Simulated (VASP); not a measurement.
# InSe in VASP: notebook

InSe is run at these levels: PBE+D3(BJ); tasks: single point.

All numbers are computed with VASP 6.6.1; they aren't measurements. Logs are shortened: lines on timing, memory, paths and dates and some standing lists are left out, and cuts for length are marked.

## Step 1: The cell of the first run

The cell holds a slab with vacuum, 8 atoms: a = 4.027 Å, b = 4.027 Å, c = 28.271 Å, α = 90.00°, β = 90.00°, γ = 120.00°.

## Step 2: Single point, PBE+D3(BJ) (layers slid over each other)

The input, INCAR:

```
PREC = Accurate ; ENCUT = 520
EDIFF = 1E-6 ; ISMEAR = 0
SIGMA = 0.05 ; LREAL = False
LASPH = True ; NELM = 100
ALGO = Normal ; ISIF = 2
LWAVE = False ; LCHARG = False
LDIPOL = True ; IDIPOL = 3
DIPOL = 0.5 0.5 0.412 ; GGA = PE
IVDW = 12 ; NBANDS = 48
```

The input, KPOINTS:

```
Automatic mesh
0
Gamma
  9 9 1
```

The input, POSCAR:

```
InSe
1.0
    4.0266104108      0.0000000000      0.0000000000
   -2.0133052054      3.4871469069      0.0000000000
    0.0000000000      0.0000000000     28.2707105452
Se In
4 4
Direct
    0.0000000000      0.0000000000      0.1591753413
    0.0000000000      0.0000000000      0.3496677332
    0.2222222222      0.6666666667      0.4738244994
    0.2222222222      0.6666666667      0.6643168913
    0.6666666667      0.3333333333      0.2049979888
    0.6666666667      0.3333333333      0.3038451603
   -0.4444444444      0.3333333333      0.5196471469
   -0.4444444444      0.3333333333      0.6184943184
```

Potentials or basis: VASP PAW PBE potentials, release 64 (Se, In_d).

Run with:

```bash
$ cat potpaw_PBE.64/Se/POTCAR potpaw_PBE.64/In_d/POTCAR > POTCAR
$ mpirun -np 1 vasp_std > vasp.out
```

OUTCAR:

```text
PREC = Accurate
   ENCUT = 520
   EDIFF = 1E-6
   ISMEAR = 0
   LREAL = False
   LASPH = True
   NELM = 100
   ISIF = 2
   GGA = PE
   IVDW = 12
 IVDW          = 12

 ion  position               nearest neighbor table
   1  0.000  0.000  0.159-   5 2.66   5 2.66   5 2.66
   2  0.000  0.000  0.350-   6 2.66   6 2.66   6 2.66
   3  0.222  0.667  0.474-   7 2.66   7 2.66   7 2.66
   4  0.222  0.667  0.664-   8 2.66   8 2.66   8 2.66
   5  0.667  0.333  0.205-   1 2.66   1 2.66   1 2.66   6 2.79
   6  0.667  0.333  0.304-   2 2.66   2 2.66   2 2.66   5 2.79
   7  0.556  0.333  0.520-   3 2.66   3 2.66   3 2.66   8 2.79
   8  0.556  0.333  0.618-   4 2.66   4 2.66   4 2.66   7 2.79

  LATTYP: Found a hexagonal cell.
 ALAT       =     4.0266104108
 C/A-ratio  =     7.0209699129

  Lattice vectors:

 A1 = (   4.0266104108,   0.0000000000,   0.0000000000)
 A2 = (  -2.0133052054,   3.4871469069,   0.0000000000)
 A3 = (   0.0000000000,   0.0000000000,  28.2707105452)

Analysis of symmetry for initial positions (statically):
=====================================================================
 Subroutine PRICEL returns:
 Original cell was already a primitive cell.

 Routine SETGRP: Setting up the symmetry group for a
 hexagonal supercell.

 Subroutine GETGRP returns: Found  2 space group operations
 (whereof  1 operations were pure point group operations)
 out of a pool of 24 trial point group operations.

The static configuration has the point symmetry C_1 .
 The point group associated with its full space group is S_2 .

Analysis of symmetry for dynamics (positions and initial velocities):
=====================================================================
 Subroutine PRICEL returns:
 Original cell was already a primitive cell.

 Routine SETGRP: Setting up the symmetry group for a
 hexagonal supercell.

 Subroutine GETGRP returns: Found  2 space group operations
 (whereof  1 operations were pure point group operations)
 out of a pool of 24 trial point group operations.

The dynamic configuration has the point symmetry C_1 .
 The point group associated with its full space group is S_2 .

 Subroutine INISYM returns: Found  2 space group operations
 (whereof  1 operations are pure point group operations),
 and found     1 'primitive' translations

----------------------------------------------------------------------------------------

                                     Primitive cell

  volume of cell :     396.9598

  direct lattice vectors                    reciprocal lattice vectors
     4.026610411  0.000000000  0.000000000     0.248347840  0.143383693  0.000000000
    -2.013305205  3.487146907  0.000000000     0.000000000  0.286767385  0.000000000
     0.000000000  0.000000000 28.270710545     0.000000000  0.000000000  0.035372298

  length of vectors
     4.026610411  4.026610411 28.270710545     0.286767385  0.286767385  0.035372298

  position of ions in fractional coordinates (direct lattice)
     0.000000000  0.000000000  0.159175341
     0.000000000  0.000000000  0.349667733
     0.222222222  0.666666667  0.473824499
     0.222222222  0.666666667  0.664316891
     0.666666667  0.333333333  0.204997989
     0.666666667  0.333333333  0.303845160
     0.555555556  0.333333333  0.519647147
     0.555555556  0.333333333  0.618494318

  ion indices of the primitive-cell ions
   primitive index   ion index
                 1           1
                 2           2
                 3           3
                 4           4
                 5           5
                 6           6
                 7           7
                 8           8

----------------------------------------------------------------------------------------

 KPOINTS: Automatic mesh

Automatic generation of k-mesh.
 Grid dimensions read from file:
 generate k-points for:    9    9    1

 Generating k-lattice:

  Cartesian coordinates                     Fractional coordinates (reciprocal lattice)
     0.027594204  0.015931521  0.000000000     0.111111111 -0.000000000  0.000000000
     0.000000000  0.031863043  0.000000000     0.000000000  0.111111111  0.000000000
     0.000000000  0.000000000  0.035372298     0.000000000  0.000000000  1.000000000

  Length of vectors
     0.031863043  0.031863043  0.035372298

  Shift w.r.t. Gamma in fractional coordinates (k-lattice)
     0.000000000  0.000000000  0.000000000

 Subroutine IBZKPT returns following result:
 ===========================================

 Found     41 irreducible k-points:

 Following reciprocal coordinates:
            Coordinates               Weight
  0.000000  0.000000  0.000000      1.000000
  0.111111  0.000000  0.000000      2.000000
  0.000000  0.111111  0.000000      2.000000
 -0.111111  0.111111  0.000000      2.000000
  0.222222 -0.000000  0.000000      2.000000
  0.000000  0.222222  0.000000      2.000000
[... 16 lines left out ...]
  0.333333  0.111111  0.000000      2.000000
 -0.111111  0.444444  0.000000      2.000000
 [... further k-points ...]
   k-points           NKPTS =     41   k-points in BZ     NKDIM =     41   number of bands    NBANDS=     48
   number of dos      NEDOS =    301   number of ions     NIONS =      8
   total plane-waves  NPLWV = 189000
   dimension x,y,z NGX =    30 NGY =   30 NGZ =  210
   dimension x,y,z NGXF=    60 NGYF=   60 NGZF=  420
   ions per type =               4   4
   NGX,Y,Z   is equivalent  to a cutoff of  12.39, 12.39, 12.35 a.u.
   NGXF,Y,Z  is equivalent  to a cutoff of  24.77, 24.77, 24.70 a.u.
 SYSTEM =  unknown system
   PREC   = accura    normal or accurate (medium, high low for compatibility)
   ISTART =      0    job   : 0-new  1-cont  2-samecut
   ICHARG =      2    charge: 1-file 2-atom 10-const
   ISPIN  =      1    spin polarized calculation?
   LNONCOLLINEAR =      F non collinear calculations
   LSORBIT =      F    spin-orbit coupling
   LASPH  =      T    aspherical Exc in radial PAW
   ENCUT  =  520.0 eV  38.22 Ry    6.18 a.u.   7.49  7.49 52.56*2*pi/ulx,y,z
   NELM   =    100;   NELMIN=  2; NELMDL= -5     # of ELM steps
   EDIFF  = 0.1E-05   stopping-criterion for ELM
   LREAL  =      F    real-space projection
   EDIFFG = 0.1E-04   stopping-criterion for IOM
   NSW    =      0    number of steps for IOM
   IBRION =     -1    ionic relax: 0-MD 1-quasi-New 2-CG
   NFREE  =      0    steps in history (QN), initial steepest desc. (CG)
   ISIF   =      2    stress and relaxation
   ISYM   =      2    0-nonsym 1-usesym 2-fastsym
   POTIM  = 0.5000    time-step for ionic-motion
   TEBEG  =    0.0;   TEEND  =   0.0 temperature during run
   PSTRESS=    0.0 pullay stress
   NELECT =      76.0000    total number of electrons
   NUPDOWN=      -1.0000    fix difference up-down
   EMIN   =  10.00;   EMAX   =-10.00  energy-range for DOS
   EFERMI =   0.00;   METHOD = LEGACY
   ISMEAR =     0;   SIGMA  =   0.05  broadening in eV -4-tet -1-fermi 0-gaus
   EFERMI_NEDOS =   21; number of points for ismear=-14 and -15
   IALGO  =     38    algorithm
   IMIX   =      4    mixing-type and parameters
     AMIX     =   0.40;   BMIX     =  1.00
     AMIX_MAG =   1.60;   BMIX_MAG =  1.00
  volume/ion in A,a.u.               =      49.62       334.85
  Fermi-wavevector in a.u.,A,eV,Ry     =   0.943548  1.783047 12.113024  0.890282
  Thomas-Fermi vector in A             =   2.071266
   LORBIT       =      0    0 simple, 1 ext, 2 COOP (PROOUT), +10 PAW based schemes
   GGA     = PE    functional components
   LHFCALC =     F    Hartree Fock is set to
   AEXX    =    0.0000 exact exchange contribution
   IVDW    =    12    specifies the selected vdW correction
   LEPSILON=     F    determine dielectric tensor
   LRPA    =     F    only Hartree local field effects (RPA)
 non-spin polarized calculation
 Gauss-broadening in eV      SIGMA  =   0.05
  energy-cutoff  :      520.00
  volume of cell :      396.96
 maximum number of plane-waves:     10749
 NGX is ok and might be reduce to    30

 dipolmoment           0.000000      0.000000      0.000000 electrons x Angstroem

 number of electron      75.9999998 magnetization

 dipolmoment           0.000000      0.000000     -0.000024 electrons x Angstroem

 Free energy of the ion-electron system (eV)
  ---------------------------------------------------
  ext. energy  EPLUGINS =         0.00000000
  ---------------------------------------------------
  free energy    TOTEN  =       -28.40173510 eV

  energy without entropy =      -28.40173510  energy(sigma->0) =      -28.40173510

 E-fermi :  -0.0338     XC(G=0):  -5.6817

 val. band max:       -0.2688655134   @ k =   0.1111   0.0000   0.0000
 cond. band min:       0.9460448510   @ k =   0.0000   0.0000   0.0000
 fundamental gap:      1.2149103644
 Fermi energy:        -0.0337896155

 k-point     1 :       0.0000    0.0000    0.0000
  band No.  band energies     occupation
      1     -14.5177      2.00000
      2     -14.5176      2.00000
      3     -14.3345      2.00000
      4     -14.3343      2.00000
      5     -14.3341      2.00000
      6     -14.3340      2.00000
[... 40 lines left out ...]
     47       5.0305      0.00000
     48       5.2035      0.00000

 k-point     2 :       0.1111    0.0000    0.0000
  band No.  band energies     occupation
      1     -14.5172      2.00000
      2     -14.5169      2.00000
      3     -14.3746      2.00000
      4     -14.3734      2.00000
      5     -14.3324      2.00000
      6     -14.3322      2.00000
[... 40 lines left out ...]
     47       5.0858      0.00000
     48       5.2080      0.00000

 k-point     3 :       0.0000    0.1111    0.0000
  band No.  band energies     occupation
      1     -14.5171      2.00000
      2     -14.5169      2.00000
      3     -14.3745      2.00000
      4     -14.3734      2.00000
      5     -14.3325      2.00000
      6     -14.3323      2.00000
[... 1060 lines left out ...]
     47       4.4625      0.00000
     48       4.5817      0.00000

 k-point    24 :      -0.1111    0.4444    0.0000
  band No.  band energies     occupation
      1     -14.6079      2.00000
      2     -14.6059      2.00000
      3     -14.5037      2.00000
      4     -14.5018      2.00000
      5     -14.4622      2.00000
      6     -14.4620      2.00000
[... 40 lines left out ...]
     47       4.4536      0.00000
     48       4.5911      0.00000

 [... further k-points ...]

------------------------ aborting loop because EDIFF is reached ----------------------------------------

 vacuum level on the upper side and lower side of the slab       (xc-potential included)        -0.116        -0.116

 Edisp (eV)   -1.99579

 E8    (eV) :    -0.9359

  FORCE on cell =-STRESS in cart. coord.  units (eV):
  Direction    XX          YY          ZZ          XY          YZ          ZX
  --------------------------------------------------------------------------------------
  -------------------------------------------------------------------------------------
  Total      -0.05711    -0.04866    -0.47228    -0.02603    -0.02084     0.04525
  in kB      -0.23049    -0.19639    -1.90616    -0.10505    -0.08413     0.18263
  external pressure =       -0.78 kB  Pullay stress =        0.00 kB

 VOLUME and BASIS-vectors are now :
 -----------------------------------------------------------------------------
  energy-cutoff  :      520.00
  volume of cell :      396.96
      direct lattice vectors                 reciprocal lattice vectors
     4.026610411  0.000000000  0.000000000     0.248347840  0.143383693  0.000000000
    -2.013305205  3.487146907  0.000000000     0.000000000  0.286767385  0.000000000
     0.000000000  0.000000000 28.270710545     0.000000000  0.000000000  0.035372298

 POSITION                                       TOTAL-FORCE (eV/Angst)
 -----------------------------------------------------------------------------------
      0.00000      0.00000      4.50000        -0.000520      0.000138     -0.012033
      0.00000      0.00000      9.88536        -0.014030      0.004600      0.074348
     -0.44740      2.32476     13.39536         0.014030     -0.004600     -0.074348
     -0.44740      2.32476     18.78071         0.000520     -0.000138      0.012033
      2.01331      1.16238      5.79544        -0.001354      0.000390      0.014372
      2.01331      1.16238      8.58992         0.004232     -0.000232      0.024875
      1.56590      1.16238     14.69079        -0.004232      0.000232     -0.024875
      1.56590      1.16238     17.48527         0.001354     -0.000390     -0.014372
 -----------------------------------------------------------------------------------
    total drift:                               -0.000164     -0.000000     -0.003099

  FREE ENERGIE OF THE ION-ELECTRON SYSTEM (eV)
  ---------------------------------------------------
  free  energy   TOTEN  =       -30.3975264509 eV

  energy  without entropy=      -30.3975264509  energy(sigma->0) =      -30.39752645

 vacuum level on the upper side and lower side of the slab         5.394         5.395
```

It took 27 min on 1 thread of Intel Xeon 8481C, shared host; peak memory 0.83 GiB.

What came out:

```yaml
Free_energy: -30.3975 eV
Largest_force: 0.076 eV/Å
Band_gap_on_the_k_mesh: 1.21 eV (least direct gap 1.26 eV)
Dispersion_energy_per_atom: -0.249 eV
```

Forces on the atoms (eV/Å):
```
Se  -0.001  0.000 -0.012
Se  -0.014  0.005  0.074
Se   0.014 -0.005 -0.074
Se   0.001  0.000  0.012
In  -0.001  0.000  0.014
In   0.004  0.000  0.025
In  -0.004  0.000 -0.025
In   0.001  0.000 -0.014
```

Caveat: the cell differs from its parent crystal (layers slid over each other); spin-orbit coupling is left out, which moves the levels of the heavy elements.

## Step 3: Single point, PBE+D3(BJ) (layers slid over each other)

The input, INCAR:

```
SYSTEM = InSe
PREC = Accurate ; ENCUT = 520
EDIFF = 1E-7 ; ISMEAR = 0
SIGMA = 0.05 ; LREAL = .FALSE.
LASPH = .TRUE. ; NELM = 80
ALGO = Normal ; ISIF = 2
LWAVE = .FALSE. ; LCHARG = .FALSE.
LDIPOL = .TRUE. ; IDIPOL = 3
DIPOL = 0.5 0.5 0.412 ; GGA = PE
IVDW = 12 ; NBANDS = 48
```

The input, KPOINTS:

```
regular mesh
0
G
  9 9 1
  0 0 0
```

The input, POSCAR:

```
InSe
1.0
    4.0266104108      0.0000000000      0.0000000000
   -2.0133052054      3.4871469069      0.0000000000
    0.0000000000      0.0000000000     28.2707105452
Se In
4 4
Direct
    0.0000000000      0.0000000000      0.1591753413
    0.0000000000      0.0000000000      0.3496677332
    0.0000000000      0.6666666667      0.4738244994
    0.0000000000      0.6666666667      0.6643168913
    0.6666666667      0.3333333333      0.2049979888
    0.6666666667      0.3333333333      0.3038451603
   -0.6666666667      0.3333333333      0.5196471469
   -0.6666666667      0.3333333333      0.6184943184
```

Potentials or basis: VASP PAW PBE potentials, release 64 (Se, In_d).

Run with:

```bash
$ cat potpaw_PBE.64/Se/POTCAR potpaw_PBE.64/In_d/POTCAR > POTCAR
$ mpirun -np 1 vasp_std > vasp.out
```

Wall time 23 min (1 thread of AMD EPYC (Zen 3), shared host); peak memory 0.8 GiB.

It converged, with:

```
Free energy                : -30.3815 eV
Largest force              : 0.056 eV/Å
Band gap on the k mesh     : 1.18 eV (least direct gap 1.23 eV)
Dispersion energy per atom : -0.249 eV
```

Forces in eV/Å, atoms in the order of the input:
```
Se  -0.001  0.001 -0.012
Se  -0.022  0.031  0.041
Se   0.022 -0.031 -0.041
Se   0.001 -0.001  0.012
In  -0.002  0.002  0.013
In   0.006 -0.001  0.009
In  -0.006  0.001 -0.009
In   0.002 -0.002 -0.013
```

Levels at points of the mesh, in eV from the valence-band top:
| k point | band 35 | band 36 | band 37 | band 38 | band 39 | band 40 | band 41 | band 42 |
| --- | --- | --- | --- | --- | --- | --- | --- | --- |
| (0.00, 0.00, 0.00) | -0.64 | -0.64 | -0.62 | -0.05 | 1.18 | 1.67 | 2.54 | 2.61 |

Caveat: the cell differs from its parent crystal (layers slid over each other); spin-orbit coupling is left out, which moves the levels of the heavy elements.

## Step 4: Single point, PBE+D3(BJ) (layers slid over each other)

The input, INCAR:

```
SYSTEM = InSe
PREC     = Accurate       ! precision mode
ENCUT    = 520            ! plane-wave cutoff, eV
EDIFF    = 1E-7           ! SCF threshold, eV
ISMEAR   = 0              ! smearing method
SIGMA    = 0.05           ! smearing width, eV
LREAL    = .False.        ! projectors in reciprocal space
LASPH    = .True.         ! aspherical terms in the spheres
NELM     = 100            ! most SCF steps
ALGO     = Normal         ! electronic algorithm
ISIF     = 2              ! what is computed and relaxed
LWAVE    = .False.        ! write WAVECAR
LCHARG   = .False.        ! write CHGCAR
LDIPOL   = .True.       
IDIPOL   = 3            
DIPOL    = 0.5 0.5 0.412
GGA      = PE             ! functional
IVDW     = 12             ! dispersion correction
NBANDS   = 48             ! bands
```

The input, KPOINTS:

```
Automatic mesh
0
Gamma
  9 9 1
  0 0 0
```

The input, POSCAR:

```
InSe
1.0
    4.0266104108      0.0000000000      0.0000000000
   -2.0133052054      3.4871469069      0.0000000000
    0.0000000000      0.0000000000     28.2707105452
Se In
4 4
Direct
    0.0000000000      0.0000000000      0.1591753413
    0.0000000000      0.0000000000      0.3496677332
    0.8888888889      0.2222222222      0.4738244994
    0.8888888889      0.2222222222      0.6643168913
    0.6666666667      0.3333333333      0.2049979888
    0.6666666667      0.3333333333      0.3038451603
    0.2222222222     -0.1111111111      0.5196471469
    0.2222222222     -0.1111111111      0.6184943184
```

Run with:

```bash
$ cat potpaw_PBE.64/Se/POTCAR potpaw_PBE.64/In_d/POTCAR > POTCAR
$ mpirun -np 1 vasp_std > vasp.out
```

It took 17 min on 1 thread of Oxide Virtual Turin-like, shared host; peak memory 0.81 GiB.

It converged, with:

```
Free energy                : -30.3752 eV
Largest force              : 0.050 eV/Å
Band gap on the k mesh     : 1.17 eV (least direct gap 1.21 eV)
Dispersion energy per atom : -0.249 eV
```

Forces on the atoms (eV/Å):
```
Se   0.001 -0.001 -0.012
Se   0.031 -0.029  0.027
Se  -0.031  0.029 -0.027
Se  -0.001  0.001  0.012
In   0.002 -0.002  0.012
In   0.000  0.003  0.003
In   0.000 -0.003 -0.003
In  -0.002  0.002 -0.012
```

Levels at points of the mesh, in eV from the valence-band top:
| k point | band 34 | band 35 | band 36 | band 37 | band 38 | band 39 | band 40 | band 41 | band 42 | band 43 |
| --- | --- | --- | --- | --- | --- | --- | --- | --- | --- | --- |
| (0.00, 0.00, 0.00) | -0.67 | -0.66 | -0.65 | -0.63 | -0.05 | 1.17 | 1.66 | 2.53 | 2.60 | 4.77 |

Caveat: the cell differs from its parent crystal (layers slid over each other); spin-orbit coupling is left out, which moves the levels of the heavy elements.

## Step 5: Overview

| cell | gap on the mesh (eV) | largest force (eV/Å) |
| --- | --- | --- |
| as given, atomic positions A | 1.21 | 0.08 |
| as given, atomic positions B | 1.18 | 0.06 |
| as given, atomic positions C | 1.17 | 0.05 |

Alike in all rows: task single point; level PBE+D3(BJ); potentials or basis VASP PAW PBE potentials, release 64 (Se, In_d); no spin polarisation; k mesh 9 × 9 × 1; cutoff (eV) 520; smearing gaussian 0.05 eV.

Caveats: spin-orbit coupling is left out, which moves the levels of the heavy elements.

Total energies depend on the potentials used, so only differences within one code and one set of settings carry meaning.
